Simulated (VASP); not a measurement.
# Mg3Si2O9 (P31m) in VASP: further runs, part 2 of 2

VASP 6.6.1. The steps go on from the part before.

### 3 Electric field gradients, PBE

File INCAR:

```
SYSTEM = Mg3Si2O9
PREC = Accurate
ENCUT = 750
EDIFF = 1E-8
ISMEAR = -1
SIGMA = 0.05
LREAL = .FALSE.
LASPH = .TRUE.
NELM = 120
ALGO = Normal
ISIF = 2
LWAVE = .FALSE.
LCHARG = .FALSE.
GGA = PE
LEFG = .TRUE.
NBANDS = 59
GGA_COMPAT = .FALSE.
```

File KPOINTS:

```
regular mesh
0
G
  7 7 4
  0 0 0
```

File POSCAR:

```
Mg3Si2O9
1.0
    5.3329984938      0.0000000000      0.0000000000
   -2.6664992469      4.6185121740      0.0000000000
    0.0000000000      0.0000000000      7.3240000000
Mg Si O
3 2 9
Direct
    0.3327050000      0.0000000000      0.4560000000
    0.0000000000      0.3327050000      0.4560000000
    0.6672950000      0.6672950000      0.4560000000
    0.3333333333      0.6666666667      0.0770000000
    0.6666666667      0.3333333333      0.0770000000
    0.3333333333      0.6666666667      0.2918000000
    0.6666666667      0.3333333333      0.2918000000
    0.5010050000      0.0000000000      0.9930000000
    0.0000000000      0.5010050000      0.9930000000
    0.4989950000      0.4989950000      0.9930000000
    0.6620050000      0.0000000000      0.5920000000
    0.0000000000      0.6620050000      0.5920000000
    0.3379950000      0.3379950000      0.5920000000
    0.0000000000      0.0000000000      0.3030000000
```

Potentials or basis: VASP PAW PBE potentials, release 64 (Mg_sv, Si, O).

Started as:

```
> cat potpaw_PBE.64/Mg_sv/POTCAR potpaw_PBE.64/Si/POTCAR potpaw_PBE.64/O/POTCAR > POTCAR
> mpirun -np 1 vasp_std > vasp.out
```

OUTCAR:

```text
SYSTEM = Mg3Si2O9
   PREC = Accurate
   ENCUT = 750
   EDIFF = 1E-8
   ISMEAR = -1
   LREAL = .FALSE.
   LASPH = .TRUE.
   NELM = 120
   ISIF = 2
   GGA = PE

 ion  position               nearest neighbor table
   1  0.333  0.000  0.456-  11 2.02  13 2.05  12 2.05  14 2.10
   2  0.000  0.333  0.456-  12 2.02  13 2.05  11 2.05  14 2.10
   3  0.667  0.667  0.456-  13 2.02  12 2.05  11 2.05  14 2.10
   4  0.333  0.667  0.077-   6 1.57   9 1.66   8 1.66  10 1.66   5 3.08   5 3.08   5 3.08
   5  0.667  0.333  0.077-   7 1.57   9 1.66   8 1.66  10 1.66   4 3.08   4 3.08   4 3.08
   6  0.333  0.667  0.292-   4 1.57
   7  0.667  0.333  0.292-   5 1.57
   8  0.501  0.000  0.993-   5 1.66   4 1.66
   9  0.000  0.501  0.993-   4 1.66   5 1.66
  10  0.499  0.499  0.993-   5 1.66   4 1.66
  11  0.662  0.000  0.592-   1 2.02   2 2.05   3 2.05
  12  0.000  0.662  0.592-   2 2.02   3 2.05   1 2.05
  13  0.338  0.338  0.592-   3 2.02   2 2.05   1 2.05
  14  0.000  0.000  0.303-   1 2.10   2 2.10   3 2.10

  LATTYP: Found a hexagonal cell.
 ALAT       =     5.3329984938
 C/A-ratio  =     1.3733362214

  Lattice vectors:

 A1 = (   5.3329984938,   0.0000000000,   0.0000000000)
 A2 = (  -2.6664992469,   4.6185121740,   0.0000000000)
[... 1728 lines left out ...]
   7     -15.570   -15.571    31.140    -0.001    -0.000    -0.000
   8     -49.766    80.308   -30.542    -0.001    -4.542    -0.000
   9      47.790   -17.248   -30.542    56.323     2.271    -3.933
  10      47.790   -17.247   -30.543   -56.324     2.271     3.933
  11     -14.090   -36.365    50.455    -0.001   -64.520     0.000
  12     -30.796   -19.659    50.455    -9.646    32.260   -55.876
  13     -30.796   -19.659    50.455     9.644    32.260    55.876
  14     -61.360   -61.361   122.721    -0.001    -0.000    -0.000
---------------------------------------------------------------------

 Electric field gradients after diagonalization (V/A^2)
 (convention: |V_zz| > |V_xx| > |V_yy|)
----------------------------------------------------------------------
 ion       V_xx      V_yy      V_zz     asymmetry (V_yy - V_xx)/ V_zz
----------------------------------------------------------------------
   1      -9.408    -0.019     9.426       0.996
   2      -9.408    -0.019     9.426       0.996
   3      -9.405    -0.022     9.427       0.995
   4      11.182    11.182   -22.364       0.000
   5      11.182    11.182   -22.364       0.000
   6     -15.571   -15.570    31.140       0.000
   7     -15.571   -15.570    31.140       0.000
   8     -50.785   -29.523    80.308       0.265
   9     -50.785   -29.523    80.308       0.265
  10     -50.785   -29.523    80.308       0.265
  11     -53.959   -36.365    90.324       0.195
  12     -53.959   -36.365    90.324       0.195
  13     -53.960   -36.364    90.323       0.195
  14     -61.362   -61.360   122.721       0.000
----------------------------------------------------------------------

           NMR quadrupolar parameters

 Cq : quadrupolar parameter    Cq=e*Q*V_zz/h
 eta: asymmetry parameters     (V_yy - V_xx)/ V_zz
 Q  : nuclear electric quadrupole moment in mb (millibarn)
----------------------------------------------------------------------
 ion       Cq(MHz)       eta       Q (mb)
----------------------------------------------------------------------
   1       0.023       0.996       1.000
   2       0.023       0.996       1.000
   3       0.023       0.995       1.000
   4      -0.054       0.000       1.000
   5      -0.054       0.000       1.000
   6       0.075       0.000       1.000
   7       0.075       0.000       1.000
   8       0.194       0.265       1.000
   9       0.194       0.265       1.000
  10       0.194       0.265       1.000
  11       0.218       0.195       1.000
  12       0.218       0.195       1.000
  13       0.218       0.195       1.000
  14       0.297       0.000       1.000
----------------------------------------------------------------------
```

OSZICAR:

```text
N       E                     dE             d eps       ncg     rms          rms(c)
DAV:   1     0.100796383605E+04    0.10080E+04   -0.65982E+04  3640   0.209E+03
DAV:   2    -0.194443224926E+01   -0.10099E+04   -0.98929E+03  4018   0.515E+02
[... 18 lines left out ...]
DAV:  21    -0.862285992342E+02    0.24939E-05   -0.12990E-05  3808   0.111E-02    0.353E-03
DAV:  22    -0.862285993326E+02   -0.98373E-07   -0.21286E-06  3664   0.468E-03    0.410E-03
DAV:  23    -0.862285992619E+02    0.70666E-07   -0.86204E-07  3664   0.237E-03    0.435E-03
DAV:  24    -0.862285991895E+02    0.72392E-07   -0.92351E-07  3720   0.177E-03    0.181E-03
DAV:  25    -0.862285991761E+02    0.13462E-07   -0.70446E-08  2560   0.627E-04    0.530E-04
DAV:  26    -0.862285991783E+02   -0.22192E-08   -0.10764E-08  2128   0.303E-04
   1 F= -.86228599E+02 E0= -.86132798E+02  d E =-.191603E+00
```

stdout:

```text
POSCAR found type information on POSCAR MgSiO
 POSCAR found :  3 types and      14 ions
 scaLAPACK will be used
 LDA part: xc-table for (Slater+PW92), standard interpolation
 POSCAR, INCAR and KPOINTS ok, starting setup
 FFT: planning ... GRIDC
 FFT: planning ... GRID_SOFT
 FFT: planning ... GRID
 WAVECAR not read
 entering main loop
ion   1

ion   2
     0.0000337    -0.2967361     0.3465548    -0.7116163    -0.2000835    -0.1713207
     0.0000464    -0.2967361     0.3465548    -0.7116163    -0.2000835    -0.1713207
     0.0000638    -0.2967361     0.3465548    -0.7116163    -0.2000835    -0.1713207
     0.0000879    -0.2967361     0.3465548    -0.7116163    -0.2000835    -0.1713207

     0.0000337    -3.0262320     4.0930419    -6.4867083    -2.3631188    -1.7471959
     0.0000464    -3.0262299     4.0930390    -6.4867039    -2.3631172    -1.7471947
     0.0000638    -3.0262264     4.0930342    -6.4866966    -2.3631144    -1.7471926
     0.0000879    -3.0262205     4.0930263    -6.4866843    -2.3631098    -1.7471893
[... 63 lines left out ...]
     0.0000293    -8.9197569   -52.2487938   -41.3380881   -30.1658551     5.1498240
     0.0000403    -8.9197554   -52.2487853   -41.3380816   -30.1658502     5.1498232
     0.0000555    -8.9197529   -52.2487708   -41.3380704   -30.1658419     5.1498218
     0.0000765    -8.9197488   -52.2487465   -41.3380516   -30.1658278     5.1498193

ion  14
```

It took 13 min on 1 thread of AMD EPYC 7R13 (Zen 3), shared host; peak memory 0.62 GiB.

Results:

- Free energy: -86.2286 eV
- Pressure: 0.7 GPa
- Largest force: 3.092 eV/Å
- Band gap on the k mesh: zero (bands 46 and 47 overlap by 0.20 eV)
- Largest electric field gradient by atom: Mg +9.4; Si -22.4; O +31.1, +80.3, +90.3, +122.7 (each value once) V/Å²

Forces on the atoms (eV/Å):
```
Mg   0.103  0.000  0.091
Mg  -0.052  0.090  0.091
Mg  -0.052 -0.090  0.091
Si   0.000  0.000 -3.092
Si   0.000  0.000 -3.092
O    0.000  0.000  2.217
O    0.000  0.000  2.217
O    0.005  0.000  0.530
O   -0.002  0.004  0.530
O   -0.002 -0.004  0.530
O    0.285  0.000 -0.459
O   -0.143  0.247 -0.459
O   -0.143 -0.247 -0.459
O    0.000  0.000  1.264
```

Stress tensor (GPa, compression positive):
```
-0.11  0.00  0.00
 0.00 -0.11  0.00
 0.00  0.00  2.45
```

Electric field gradients, principal values (V/Å²):
```
atom    least   middle  greatest (by size)
1 Mg   -0.019   -9.408               9.426
2 Mg   -0.019   -9.408               9.426
3 Mg   -0.022   -9.405               9.427
4 Si   11.182   11.182             -22.364
5 Si   11.182   11.182             -22.364
 6 O  -15.570  -15.571              31.140
 7 O  -15.570  -15.571              31.140
 8 O  -29.523  -50.785              80.308
 9 O  -29.523  -50.785              80.308
10 O  -29.523  -50.785              80.308
11 O  -36.365  -53.959              90.324
12 O  -36.365  -53.959              90.324
13 O  -36.364  -53.960              90.323
14 O  -61.360  -61.362             122.721
```

Caveat: without QUAD_EFG the Cq values of the log hold for a quadrupole moment of 1 mb, not for the nuclei; forces of over 1 eV/Å act on the atoms, so gaps and moduli don't describe the material at rest.
